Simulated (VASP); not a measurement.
# Co (P6_3/mmc) in VASP: single point with PBE

Aim: the single point of Co with PBE.

Everything below comes from runs of VASP 6.6.1. Logs are shortened: lines on timing, memory, paths and dates and some standing lists are left out, and cuts for length are marked.

## 1. The cell of the first run

It takes space group P6_3/mmc (No. 194, hexagonal). The conventional cell has a = 2.500 Å, b = 2.500 Å, c = 4.040 Å, α = 90.00°, β = 90.00°, γ = 120.00°. Co (site symmetry -6m2) has 12 Co at 2.48 to 2.50 Å within 3.3 Å.

## 2. Single point, PBE, collinear spin, ferromagnetic start

Contents of INCAR:

```
SYSTEM = Co
PREC     = Accurate       ! precision mode
ENCUT    = 600            ! plane-wave cutoff, eV
EDIFF    = 1E-6           ! SCF threshold, eV
ISMEAR   = -1             ! smearing method
SIGMA    = 0.1            ! smearing width, eV
LREAL    = .FALSE.        ! projectors in reciprocal space
LASPH    = .TRUE.         ! aspherical terms in the spheres
NELM     = 200            ! most SCF steps
ALGO     = Normal         ! electronic algorithm
ISIF     = 2              ! what is computed and relaxed
LWAVE    = .FALSE.        ! write WAVECAR
LCHARG   = .FALSE.        ! write CHGCAR
ISPIN    = 2              ! spin polarisation
MAGMOM   = 1.81 1.81      ! initial moments
LORBIT   = 11             ! projections on sites
LMAXMIX  = 4              ! l up to which the mixer works
GGA      = PE             ! functional
NBANDS   = 20             ! bands
GGA_COMPAT= .FALSE.
```

Contents of KPOINTS:

```
regular mesh
0
G
  9 9 6
  0 0 0
```

Contents of POSCAR:

```
Co
1.0
    2.5000000000      0.0000000000      0.0000000000
   -1.2500000000      2.1650635095      0.0000000000
    0.0000000000      0.0000000000      4.0400000000
Co
2
Direct
    0.3333333330      0.6666666670      0.2500000000
    0.6666666670      0.3333333330      0.7500000000
```

Potentials or basis: VASP PAW PBE potentials, release 64 (Co).

Launch:

```bash
$ cat potpaw_PBE.64/Co/POTCAR > POTCAR
$ mpirun -np 1 vasp_std > vasp.out
```

OUTCAR:

```text
SYSTEM = Co
   PREC = Accurate
   ENCUT = 600
   EDIFF = 1E-6
   ISMEAR = -1
   LREAL = .FALSE.
   LASPH = .TRUE.
   NELM = 200
   ISIF = 2
   ISPIN = 2
   LORBIT = 11
   GGA = PE

 ion  position               nearest neighbor table
   1  0.333  0.667  0.250-   2 2.48   2 2.48   2 2.48   2 2.48   2 2.48   2 2.48
   2  0.667  0.333  0.750-   1 2.48   1 2.48   1 2.48   1 2.48   1 2.48   1 2.48

  LATTYP: Found a hexagonal cell.
 ALAT       =     2.5000000000
 C/A-ratio  =     1.6160000000

  Lattice vectors:

 A1 = (   2.5000000000,   0.0000000000,   0.0000000000)
 A2 = (  -1.2500000000,   2.1650635095,   0.0000000000)
 A3 = (   0.0000000000,   0.0000000000,   4.0400000000)

Analysis of symmetry for initial positions (statically):
=====================================================================
 Subroutine PRICEL returns:
 Original cell was already a primitive cell.

 Routine SETGRP: Setting up the symmetry group for a
 hexagonal supercell.

 Subroutine GETGRP returns: Found 24 space group operations
 (whereof 12 operations were pure point group operations)
 out of a pool of 24 trial point group operations.

The static configuration has the point symmetry D_3d.
 The point group associated with its full space group is D_6h.

Analysis of symmetry for dynamics (positions and initial velocities):
=====================================================================
 Subroutine PRICEL returns:
 Original cell was already a primitive cell.

 Routine SETGRP: Setting up the symmetry group for a
 hexagonal supercell.

 Subroutine GETGRP returns: Found 24 space group operations
 (whereof 12 operations were pure point group operations)
 out of a pool of 24 trial point group operations.

The dynamic configuration has the point symmetry D_3d.
 The point group associated with its full space group is D_6h.

Analysis of structural, dynamic, and magnetic symmetry:
=====================================================================
 Subroutine PRICEL returns:
 Original cell was already a primitive cell.

 Routine SETGRP: Setting up the symmetry group for a
 hexagonal supercell.

 Subroutine GETGRP returns: Found 24 space group operations
 (whereof 12 operations were pure point group operations)
 out of a pool of 24 trial point group operations.

The overall configuration has the point symmetry D_3d.
 The point group associated with its full space group is D_6h.

 Subroutine INISYM returns: Found 24 space group operations
 (whereof 12 operations are pure point group operations),
 and found     1 'primitive' translations

----------------------------------------------------------------------------------------

                                     Primitive cell

  volume of cell :      21.8671

  direct lattice vectors                    reciprocal lattice vectors
     2.500000000  0.000000000  0.000000000     0.400000000  0.230940108  0.000000000
    -1.250000000  2.165063509  0.000000000     0.000000000  0.461880215  0.000000000
     0.000000000  0.000000000  4.040000000     0.000000000  0.000000000  0.247524752

  length of vectors
     2.500000000  2.500000000  4.040000000     0.461880215  0.461880215  0.247524752

  position of ions in fractional coordinates (direct lattice)
     0.333333333  0.666666667  0.250000000
     0.666666667  0.333333333  0.750000000

  ion indices of the primitive-cell ions
   primitive index   ion index
                 1           1
                 2           2

----------------------------------------------------------------------------------------

 KPOINTS: regular mesh

Automatic generation of k-mesh.
 Grid dimensions read from file:
 generate k-points for:    9    9    6

 Generating k-lattice:

  Cartesian coordinates                     Fractional coordinates (reciprocal lattice)
     0.044444444  0.025660012  0.000000000     0.111111111  0.000000000  0.000000000
     0.000000000  0.051320024  0.000000000     0.000000000  0.111111111  0.000000000
     0.000000000  0.000000000  0.041254125     0.000000000  0.000000000  0.166666667

  Length of vectors
     0.051320024  0.051320024  0.041254125

  Shift w.r.t. Gamma in fractional coordinates (k-lattice)
     0.000000000  0.000000000  0.000000000

 Subroutine IBZKPT returns following result:
 ===========================================

 Found     48 irreducible k-points:

 Following reciprocal coordinates:
            Coordinates               Weight
  0.000000  0.000000  0.000000      1.000000
  0.111111  0.000000  0.000000      6.000000
  0.222222  0.000000  0.000000      6.000000
  0.333333  0.000000  0.000000      6.000000
  0.444444  0.000000  0.000000      6.000000
  0.111111  0.111111  0.000000      6.000000
[... 16 lines left out ...]
  0.333333  0.222222  0.166667     24.000000
  0.333333  0.333333  0.166667      4.000000
 [... further k-points ...]
   k-points           NKPTS =     48   k-points in BZ     NKDIM =     48   number of bands    NBANDS=     20
   number of dos      NEDOS =    301   number of ions     NIONS =      2
   total plane-waves  NPLWV =  12800
   dimension x,y,z NGX =    20 NGY =   20 NGZ =   32
   dimension x,y,z NGXF=    40 NGYF=   40 NGZF=   64
   ions per type =               2
   NGX,Y,Z   is equivalent  to a cutoff of  13.30, 13.30, 13.17 a.u.
   NGXF,Y,Z  is equivalent  to a cutoff of  26.60, 26.60, 26.34 a.u.
 SYSTEM =  Co
   PREC   = accura    normal or accurate (medium, high low for compatibility)
   ISTART =      0    job   : 0-new  1-cont  2-samecut
   ICHARG =      2    charge: 1-file 2-atom 10-const
   ISPIN  =      2    spin polarized calculation?
   LNONCOLLINEAR =      F non collinear calculations
   LSORBIT =      F    spin-orbit coupling
   LASPH  =      T    aspherical Exc in radial PAW
   ENCUT  =  600.0 eV  44.10 Ry    6.64 a.u.   4.99  4.99  8.07*2*pi/ulx,y,z
   NELM   =    200;   NELMIN=  2; NELMDL= -5     # of ELM steps
   EDIFF  = 0.1E-05   stopping-criterion for ELM
   LREAL  =      F    real-space projection
   EDIFFG = 0.1E-04   stopping-criterion for IOM
   NSW    =      0    number of steps for IOM
   IBRION =     -1    ionic relax: 0-MD 1-quasi-New 2-CG
   NFREE  =      0    steps in history (QN), initial steepest desc. (CG)
   ISIF   =      2    stress and relaxation
   ISYM   =      2    0-nonsym 1-usesym 2-fastsym
   POTIM  = 0.5000    time-step for ionic-motion
   TEBEG  =    0.0;   TEEND  =   0.0 temperature during run
   PSTRESS=    0.0 pullay stress
   NELECT =      18.0000    total number of electrons
   NUPDOWN=      -1.0000    fix difference up-down
   EMIN   =  10.00;   EMAX   =-10.00  energy-range for DOS
   EFERMI =   0.00;   METHOD = LEGACY
   ISMEAR =    -1;   SIGMA  =   0.10  broadening in eV -4-tet -1-fermi 0-gaus
   EFERMI_NEDOS =   21; number of points for ismear=-14 and -15
   IALGO  =     38    algorithm
   IMIX   =      4    mixing-type and parameters
     AMIX     =   0.40;   BMIX     =  1.00
     AMIX_MAG =   1.60;   BMIX_MAG =  1.00
  volume/ion in A,a.u.               =      10.93        73.78
  Fermi-wavevector in a.u.,A,eV,Ry     =   1.534270  2.899349 32.027883  2.353983
  Thomas-Fermi vector in A             =   2.641221
   LORBIT       =     11    0 simple, 1 ext, 2 COOP (PROOUT), +10 PAW based schemes
   GGA     = PE    functional components
   LHFCALC =     F    Hartree Fock is set to
   AEXX    =    0.0000 exact exchange contribution
   IVDW    =     0    specifies the selected vdW correction
   LEPSILON=     F    determine dielectric tensor
   LRPA    =     F    only Hartree local field effects (RPA)
 spin polarized calculation
  energy-cutoff  :      600.00
  volume of cell :       21.87
 maximum number of plane-waves:       756
 NGX is ok and might be reduce to    20

 number of electron      17.9999994 magnetization       3.1071252

 Free energy of the ion-electron system (eV)
  ---------------------------------------------------
  ext. energy  EPLUGINS =         0.00000000
  ---------------------------------------------------
  free energy    TOTEN  =       -14.09442270 eV

  energy without entropy =      -14.03188858  energy(sigma->0) =      -14.06315564

 E-fermi :  10.1586     XC(G=0): -13.3574

 val. band max:       10.1467904684   @ k =   0.1111   0.1111   0.1667
 cond. band min:      10.1610959219   @ k =   0.1111   0.1111   0.0000
 fundamental gap:      0.0143054535
 Fermi energy:        10.1586437364

 spin component 1

 k-point     1 :       0.0000    0.0000    0.0000
  band No.  band energies     occupation
      1       1.2921      1.00000
      2       5.0826      1.00000
      3       7.5885      1.00000
      4       7.6066      1.00000
      5       7.6066      1.00000
      6       7.9158      1.00000
[... 12 lines left out ...]
     19      35.9004      0.00000
     20      35.9004      0.00000
[... 507 lines left out ...]
 k-point    24 :       0.3333    0.3333    0.1667
  band No.  band energies     occupation
      1       6.0011      1.00000
      2       6.3055      1.00000
      3       6.3055      1.00000
      4       6.5839      1.00000
      5       7.3169      1.00000
      6       7.3169      1.00000
[... 12 lines left out ...]
     19      27.8651      0.00000
     20      41.8278      0.00000

 [... further k-points ...]

 spin component 2

 k-point     1 :       0.0000    0.0000    0.0000
  band No.  band energies     occupation
      1       1.2708      1.00000
      2       5.9845      1.00000
      3       9.1665      0.99995
      4       9.1830      0.99994
      5       9.1830      0.99994
      6       9.5442      0.99786
[... 12 lines left out ...]
     19      36.1666      0.00000
     20      36.1666      0.00000
[... 507 lines left out ...]
 k-point    24 :       0.3333    0.3333    0.1667
  band No.  band energies     occupation
      1       7.2611      1.00000
      2       7.3800      1.00000
      3       7.3800      1.00000
      4       7.5451      1.00000
      5       8.7111      1.00000
      6       8.7111      1.00000
[... 12 lines left out ...]
     19      28.1941      0.00000
     20      41.8061      0.00000

 [... further k-points ...]

------------------------ aborting loop because EDIFF is reached ----------------------------------------

  FORCE on cell =-STRESS in cart. coord.  units (eV):
  Direction    XX          YY          ZZ          XY          YZ          ZX
  --------------------------------------------------------------------------------------
  -------------------------------------------------------------------------------------
  Total       -0.4460939     -0.4460939     -0.2874204      0.0000000      0.0000000      0.0000000
  in kB      -32.6847257    -32.6847257    -21.0589252      0.0000000      0.0000000      0.0000000
  external PRESSURE =     -28.8094589 kB  Pullay stress =       0.0000000 kB

 VOLUME and BASIS-vectors are now :
 -----------------------------------------------------------------------------
  energy-cutoff  :      600.00
  volume of cell :       21.87
      direct lattice vectors                 reciprocal lattice vectors
     2.500000000  0.000000000  0.000000000     0.400000000  0.230940108  0.000000000
    -1.250000000  2.165063509  0.000000000     0.000000000  0.461880215  0.000000000
     0.000000000  0.000000000  4.040000000     0.000000000  0.000000000  0.247524752

 POSITION                                       TOTAL-FORCE (eV/Angst)
 -----------------------------------------------------------------------------------
     -0.00000      1.44338      1.01000        -0.000000      0.000000      0.000000
      1.25000      0.72169      3.03000         0.000000     -0.000000      0.000000
 -----------------------------------------------------------------------------------
    total drift:                               -0.000000      0.000000     -0.000000

  FREE ENERGIE OF THE ION-ELECTRON SYSTEM (eV)
  ---------------------------------------------------
  free  energy   TOTEN  =       -14.0944227011 eV

  energy  without entropy=      -14.0318885837  energy(sigma->0) =      -14.06315564

 total charge

# of ion       s       p       d       tot
------------------------------------------
    1        0.484   0.511   7.264   8.259
    2        0.484   0.511   7.264   8.259
--------------------------------------------------
tot          0.967   1.023  14.528  16.518

 magnetization (x)

# of ion       s       p       d       tot
------------------------------------------
    1       -0.016  -0.056   1.649   1.577
    2       -0.016  -0.056   1.649   1.577
--------------------------------------------------
tot         -0.032  -0.111   3.297   3.154
```

It took 80 s on 1 thread of Intel Xeon (Emerald Rapids), shared host; peak memory 0.17 GiB.

What came out:

```yaml
Free_energy: -14.0944 eV
Pressure: -2.9 GPa
Net_moment: 3.11 μB per cell
Site_moments: Co +1.58 μB
Valence_electrons_inside_the_program's_atomic_spheres: Co 8.26
```

Stress tensor (GPa, compression positive):
```
-3.27  0.00  0.00
 0.00 -3.27  0.00
 0.00  0.00 -2.11
```

Levels at points of the mesh, in eV from the Fermi level:
Spin up:
```csv
k point,band 7,band 8,band 9,band 10,band 11,band 12,band 13,band 14
"(0.00, 0.00, 0.00)",-2.24,-1.91,-1.91,-0.82,-0.82,-0.07,6.31,21.89
"(0.00, 0.00, 0.50)",-2.62,-2.62,-1.13,-1.13,-1.13,-1.13,14.96,14.96
```
Spin down:
| k point | band 3 | band 4 | band 5 | band 6 | band 7 | band 8 | band 9 | band 10 | band 11 | band 12 |
| --- | --- | --- | --- | --- | --- | --- | --- | --- | --- | --- |
| (0.00, 0.00, 0.00) | -0.99 | -0.98 | -0.98 | -0.61 | -0.61 | -0.19 | -0.19 | -0.14 | 1.02 | 1.02 |
| (0.00, 0.00, 0.50) | -1.54 | -1.54 | -1.04 | -1.04 | -1.04 | -1.04 | 0.68 | 0.68 | 0.68 | 0.68 |
